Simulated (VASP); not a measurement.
# TlBr: vibrations by perturbation theory with LDA

TlBr:

```
CELL_PARAMETERS angstrom
3.95329 0.00000 0.00000
0.00000 3.95329 0.00000
0.00000 0.00000 3.95329
ATOMIC_POSITIONS crystal
Tl 0.00000 0.00000 0.00000
Br 0.50000 0.50000 0.50000
```

```yaml
Program: VASP 6.6.1
Task: vibrations by perturbation theory
Functional: LDA
Potentials_or_basis: VASP PAW LDA potentials, release 64 (Tl_d, Br)
Cutoff: 500 eV
k_mesh: 5 × 5 × 5
Occupations: gaussian, width 0.01 eV
Spin: no spin polarisation
Dipole_correction: no
Further_INCAR_settings: ALGO = Normal; EDIFF = 1e-08; NBANDS = 17; IBRION = 8; NSW = 1
```

- Highest phonon frequency at Γ, LO-TO splitting left out: 14 cm⁻¹

Phonon frequencies in cm⁻¹ (negative: imaginary):
| q point | frequencies |
| --- | --- |
| (0.000, 0.000, 0.000) | 0 0 0 14 14 14 |

Run time: 58 s on 1 thread of AMD EPYC 7R13 Processor (Zen 3) (shared host), peak memory 0.17 GiB.

Caveat: the cell stands under pressure or tension, which shifts response properties.
